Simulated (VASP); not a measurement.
# GaSb (F-43m) in VASP: notebook

GaSb is run at these levels: LDA; tasks: relaxation of cell and atoms, single point.

Everything below comes from runs of VASP 6.6.1. Logs are shortened: lines on timing, memory, paths and dates and some standing lists are left out, and cuts for length are marked.

### 1 The cell of the first run

It takes space group F-43m (No. 216, cubic). The conventional cell has a = 6.096 Å, b = 6.096 Å, c = 6.096 Å, α = 90.00°, β = 90.00°, γ = 90.00°. Ga (site symmetry -43m) has 4 Sb at 2.64 Å within 3.5 Å. Sb (site symmetry -43m) has 4 Ga at 2.64 Å within 3.5 Å.

### 2 Relaxation of cell and atoms, LDA

INCAR

```
PREC = Accurate ; ENCUT = 500
EDIFF = 1E-7 ; ISMEAR = 0
SIGMA = 0.1 ; LREAL = F
LASPH = T ; NELM = 120
ALGO = Normal ; ISIF = 3
LWAVE = F ; LCHARG = F
IBRION = 2 ; NSW = 100
EDIFFG = -0.002 ; GGA_COMPAT = F
NELMIN = 4
```

KPOINTS

```
Automatic mesh
0
Gamma
  10 10 10
```

POSCAR

```
GaSb
1.0
    0.0000000000      3.0480000000      3.0480000000
    3.0480000000      0.0000000000      3.0480000000
    3.0480000000      3.0480000000      0.0000000000
Ga Sb
1 1
Direct
    0.0000000000      0.0000000000      0.0000000000
    0.2500000000      0.2500000000      0.2500000000
```

Potentials or basis: VASP PAW LDA potentials, release 64 (Ga_d, Sb).

Command:

```sh
> cat potpaw_LDA.64/Ga_d/POTCAR potpaw_LDA.64/Sb/POTCAR > POTCAR
> mpirun -np 1 vasp_std > vasp.out
```

OUTCAR:

```text
PREC = Accurate
   ENCUT = 500
   EDIFF = 1E-7
   ISMEAR = 0
   LREAL = F
   LASPH = T
   NELM = 120
   ISIF = 3
   IBRION = 2
   NSW = 100
   EDIFFG = -0.002
   NELMIN = 4

 ion  position               nearest neighbor table
   1  0.000  0.000  0.000-   2 2.64   2 2.64   2 2.64   2 2.64
   2  0.250  0.250  0.250-   1 2.64   1 2.64   1 2.64   1 2.64

  LATTYP: Found a face centered cubic cell.
 ALAT       =     6.0960000000

  Lattice vectors:

 A1 = (   0.0000000000,   3.0480000000,   3.0480000000)
 A2 = (   3.0480000000,   0.0000000000,   3.0480000000)
 A3 = (   3.0480000000,   3.0480000000,   0.0000000000)

Analysis of symmetry for initial positions (statically):
=====================================================================
 Subroutine PRICEL returns:
 Original cell was already a primitive cell.

 Routine SETGRP: Setting up the symmetry group for a
 face centered cubic supercell.

 Subroutine GETGRP returns: Found 24 space group operations
 (whereof 24 operations were pure point group operations)
 out of a pool of 48 trial point group operations.

The static configuration has the point symmetry T_d .

Analysis of symmetry for dynamics (positions and initial velocities):
=====================================================================
 Subroutine PRICEL returns:
 Original cell was already a primitive cell.

 Routine SETGRP: Setting up the symmetry group for a
 face centered cubic supercell.

 Subroutine GETGRP returns: Found 24 space group operations
 (whereof 24 operations were pure point group operations)
 out of a pool of 48 trial point group operations.

The dynamic configuration has the point symmetry T_d .

 Subroutine INISYM returns: Found 24 space group operations
 (whereof 24 operations are pure point group operations),
 and found     1 'primitive' translations

----------------------------------------------------------------------------------------

                                     Primitive cell

  volume of cell :      56.6337

  direct lattice vectors                    reciprocal lattice vectors
     0.000000000  3.048000000  3.048000000    -0.164041995  0.164041995  0.164041995
     3.048000000  0.000000000  3.048000000     0.164041995 -0.164041995  0.164041995
     3.048000000  3.048000000  0.000000000     0.164041995  0.164041995 -0.164041995

  length of vectors
     4.310522938  4.310522938  4.310522938     0.284129069  0.284129069  0.284129069

  position of ions in fractional coordinates (direct lattice)
     0.000000000  0.000000000  0.000000000
     0.250000000  0.250000000  0.250000000

  ion indices of the primitive-cell ions
   primitive index   ion index
                 1           1
                 2           2

----------------------------------------------------------------------------------------

 KPOINTS: Automatic mesh

Automatic generation of k-mesh.
 Grid dimensions read from file:
 generate k-points for:   10   10   10

 Generating k-lattice:

  Cartesian coordinates                     Fractional coordinates (reciprocal lattice)
    -0.016404199  0.016404199  0.016404199     0.100000000  0.000000000  0.000000000
     0.016404199 -0.016404199  0.016404199     0.000000000  0.100000000  0.000000000
     0.016404199  0.016404199 -0.016404199     0.000000000  0.000000000  0.100000000

  Length of vectors
     0.028412907  0.028412907  0.028412907

  Shift w.r.t. Gamma in fractional coordinates (k-lattice)
     0.000000000  0.000000000  0.000000000

 Subroutine IBZKPT returns following result:
 ===========================================

 Found     47 irreducible k-points:

 Following reciprocal coordinates:
            Coordinates               Weight
  0.000000  0.000000  0.000000      1.000000
  0.100000  0.000000  0.000000      8.000000
  0.200000  0.000000  0.000000      8.000000
  0.300000  0.000000  0.000000      8.000000
  0.400000  0.000000  0.000000      8.000000
  0.500000  0.000000  0.000000      4.000000
[... 16 lines left out ...]
  0.300000  0.300000  0.000000      6.000000
  0.400000  0.300000  0.000000     24.000000
 [... further k-points ...]
   k-points           NKPTS =     47   k-points in BZ     NKDIM =     47   number of bands    NBANDS=     13
   number of dos      NEDOS =    301   number of ions     NIONS =      2
   total plane-waves  NPLWV =  32768
   dimension x,y,z NGX =    32 NGY =   32 NGZ =   32
   dimension x,y,z NGXF=    64 NGYF=   64 NGZF=   64
   ions per type =               1   1
   NGX,Y,Z   is equivalent  to a cutoff of  12.34, 12.34, 12.34 a.u.
   NGXF,Y,Z  is equivalent  to a cutoff of  24.68, 24.68, 24.68 a.u.
 SYSTEM =  unknown system
   PREC   = accura    normal or accurate (medium, high low for compatibility)
   ISTART =      0    job   : 0-new  1-cont  2-samecut
   ICHARG =      2    charge: 1-file 2-atom 10-const
   ISPIN  =      1    spin polarized calculation?
   LNONCOLLINEAR =      F non collinear calculations
   LSORBIT =      F    spin-orbit coupling
   LASPH  =      T    aspherical Exc in radial PAW
   ENCUT  =  500.0 eV  36.75 Ry    6.06 a.u.   7.86  7.86  7.86*2*pi/ulx,y,z
   NELM   =    120;   NELMIN=  4; NELMDL= -5     # of ELM steps
   EDIFF  = 0.1E-06   stopping-criterion for ELM
   LREAL  =      F    real-space projection
   EDIFFG = -.2E-02   stopping-criterion for IOM
   NSW    =    100    number of steps for IOM
   IBRION =      2    ionic relax: 0-MD 1-quasi-New 2-CG
   NFREE  =      1    steps in history (QN), initial steepest desc. (CG)
   ISIF   =      3    stress and relaxation
   ISYM   =      2    0-nonsym 1-usesym 2-fastsym
   POTIM  = 0.5000    time-step for ionic-motion
   TEBEG  =    0.0;   TEEND  =   0.0 temperature during run
   PSTRESS=    0.0 pullay stress
   NELECT =      18.0000    total number of electrons
   NUPDOWN=      -1.0000    fix difference up-down
   EMIN   =  10.00;   EMAX   =-10.00  energy-range for DOS
   EFERMI =   0.00;   METHOD = LEGACY
   ISMEAR =     0;   SIGMA  =   0.10  broadening in eV -4-tet -1-fermi 0-gaus
   EFERMI_NEDOS =   21; number of points for ismear=-14 and -15
   IALGO  =     38    algorithm
   IMIX   =      4    mixing-type and parameters
     AMIX     =   0.40;   BMIX     =  1.00
     AMIX_MAG =   1.60;   BMIX_MAG =  1.00
  volume/ion in A,a.u.               =      28.32       191.09
  Fermi-wavevector in a.u.,A,eV,Ry     =   1.117225  2.111249 16.982684  1.248192
  Thomas-Fermi vector in A             =   2.253846
   LORBIT       =      0    0 simple, 1 ext, 2 COOP (PROOUT), +10 PAW based schemes
   GGA     = CA    functional components
   LHFCALC =     F    Hartree Fock is set to
   AEXX    =    0.0000 exact exchange contribution
   IVDW    =     0    specifies the selected vdW correction
   LEPSILON=     F    determine dielectric tensor
   LRPA    =     F    only Hartree local field effects (RPA)
 conjugate gradient relaxation of ions
 non-spin polarized calculation
 Gauss-broadening in eV      SIGMA  =   0.10
  energy-cutoff  :      500.00
  volume of cell :       56.63
 maximum number of plane-waves:      1459
   NGX = 15   NGY = 15   NGZ = 15

--------------------------------------- Ionic step        1  -------------------------------------------

 number of electron      17.9999984 magnetization

 Free energy of the ion-electron system (eV)
  ---------------------------------------------------
  ext. energy  EPLUGINS =         0.00000000
  ---------------------------------------------------
  free energy    TOTEN  =        -8.66875010 eV

  energy without entropy =       -8.66856616  energy(sigma->0) =       -8.66865813

------------------------ aborting loop because EDIFF is reached ----------------------------------------

  FORCE on cell =-STRESS in cart. coord.  units (eV):
  Direction    XX          YY          ZZ          XY          YZ          ZX
  --------------------------------------------------------------------------------------
  -------------------------------------------------------------------------------------
  Total       -0.3708217     -0.3708217     -0.3708217      0.0000000      0.0000000      0.0000000
  in kB      -10.4906125    -10.4906125    -10.4906125      0.0000000      0.0000000      0.0000000
  external PRESSURE =     -10.4906125 kB  Pullay stress =       0.0000000 kB
[... 57 lines left out ...]
  energy  without entropy=       -8.6717560971  energy(sigma->0) =       -8.67181084

--------------------------------------- Ionic step        3  -------------------------------------------

 number of electron      17.9999988 magnetization

 Free energy of the ion-electron system (eV)
  ---------------------------------------------------
  ext. energy  EPLUGINS =         0.00000000
  ---------------------------------------------------
  free energy    TOTEN  =        -8.67237246 eV

  energy without entropy =       -8.67222280  energy(sigma->0) =       -8.67229763

 E-fermi :   5.0741     XC(G=0):  -9.5281

 val. band max:        4.9966566018   @ k =   0.0000   0.0000   0.0000
 cond. band min:       5.0895836850   @ k =   0.0000   0.0000   0.0000
 fundamental gap:      0.0929270832
 Fermi energy:         5.0740630621

 k-point     1 :       0.0000    0.0000    0.0000
  band No.  band energies     occupation
      1     -10.2101      2.00000
      2     -10.2101      2.00000
      3     -10.2101      2.00000
      4     -10.1560      2.00000
      5     -10.1560      2.00000
      6      -6.7348      2.00000
      7       4.9967      1.72635
      8       4.9967      1.72635
      9       4.9967      1.72635
     10       5.0896      0.82626
     11       7.7377      0.00000
     12       7.7377      0.00000
     13       7.7377      0.00000
[... 353 lines left out ...]
 k-point    24 :       0.4000    0.3000    0.0000
  band No.  band energies     occupation
      1     -10.2498      2.00000
      2     -10.1897      2.00000
      3     -10.1891      2.00000
      4     -10.1656      2.00000
      5     -10.1530      2.00000
      6      -5.0621      2.00000
      7      -0.7091      2.00000
      8       2.3865      2.00000
      9       2.7192      2.00000
     10       6.1364      0.00000
     11       7.2058      0.00000
     12      11.2183      0.00000
     13      11.7383      0.00000

 [... further k-points ...]
[... 5 lines left out ...]
  --------------------------------------------------------------------------------------
  -------------------------------------------------------------------------------------
  Total       -0.0015814     -0.0015814     -0.0015814     -0.0000000     -0.0000000     -0.0000000
  in kB       -0.0456211     -0.0456211     -0.0456211     -0.0000000     -0.0000000     -0.0000000
  external PRESSURE =      -0.0456211 kB  Pullay stress =       0.0000000 kB
[... 17 lines left out ...]
  FREE ENERGIE OF THE ION-ELECTRON SYSTEM (eV)
  ---------------------------------------------------
  free  energy   TOTEN  =        -8.6723724639 eV

  energy  without entropy=       -8.6722228041  energy(sigma->0) =       -8.67229763

 reached required accuracy - stopping structural energy minimisation
```

Wall time 36 s (1 thread of Intel Xeon 8481C, shared host); peak memory 0.19 GiB.

What came out:

- Free energy: -8.6724 eV
- Relaxed volume: 27.77 Å³/atom
- Relaxed cell: a = 4.282 Å, b = 4.282 Å, c = 4.282 Å, α = 60.00°, β = 60.00°, γ = 60.00°
- Space group after relaxing (to 0.1 Å): F-43m (No. 216)
- Energy gained by relaxing: 1.8 meV/atom
- Ionic steps: 3
- Pressure after relaxing: 0.0 GPa
- Band gap on the k mesh: 0.09 eV

The path:
```tsv
step	energy change (eV)	largest force (eV/Å)	pressure (GPa)	volume (Å³)
1	0.0000	0.0000	-1.05	56.63
2	-0.0031	0.0000	0.41	55.13
3	-0.0036	0.0000	0.00	55.54
```

Final structure:
```xyz
2
Lattice="0.0000 3.0282 3.0282 3.0282 0.0000 3.0282 3.0282 3.0282 0.0000" Properties=species:S:1:pos:R:3 pbc="T T T"
Ga    0.0000    0.0000    0.0000
Sb    1.5141    1.5141    1.5141
```

Caveat: semilocal functionals underestimate gaps, and a narrow one can read as zero; spin-orbit coupling is left out, which moves the levels of the heavy elements. A k mesh can miss the band edges.

### 3 Single point, LDA

This run uses another cell than the first one, of 27.67 Å³/atom.

INCAR

```
PREC = Accurate ; ENCUT = 500
EDIFF = 1E-6 ; ISMEAR = 0
SIGMA = 0.01 ; LREAL = False
LASPH = True ; NELM = 120
ALGO = Normal ; ISIF = 2
LWAVE = False ; LCHARG = False
NBANDS = 16 ; GGA_COMPAT = False
```

KPOINTS

```
regular mesh
0
Gamma
  10 10 10
```

POSCAR

```
GaSb
1.0
    0.0000000000      3.0246973621      3.0246973621
    3.0246973621      0.0000000000      3.0246973621
    3.0246973621      3.0246973621      0.0000000000
Ga Sb
1 1
Direct
    0.0000000000      0.0000000000      0.0000000000
    0.2500000000      0.2500000000      0.2500000000
```

Potentials or basis: VASP PAW LDA potentials, release 64 (Ga_d, Sb).

Command:

```sh
> cat potpaw_LDA.64/Ga_d/POTCAR potpaw_LDA.64/Sb/POTCAR > POTCAR
> mpirun -np 1 vasp_std > vasp.out
```

Run time: 12 s. Hardware: 1 thread of Intel Xeon 8481C, shared host; peak memory 0.18 GiB.

Results (log left out):

```
Free energy            : -8.6722 eV
Pressure               : 0.2 GPa
Band gap on the k mesh : 0.12 eV
```

Levels at points of the mesh, in eV from the valence-band top:
```csv
k point,band 6,band 7,band 8,band 9,band 10,band 11,band 12,band 13
"(0.00, 0.00, 0.00)",-11.76,0.00,0.00,0.00,0.12,2.74,2.74,2.74
"(0.50, 0.00, 0.00)",-10.05,-6.57,-1.21,-1.21,0.37,3.71,3.71,6.29
"(0.50, 0.50, 0.00)",-9.17,-7.01,-2.70,-2.70,0.79,1.10,8.80,8.80
```

Caveat: semilocal functionals underestimate gaps, and a narrow one can read as zero; spin-orbit coupling is left out, which moves the levels of the heavy elements. A k mesh can miss the band edges.
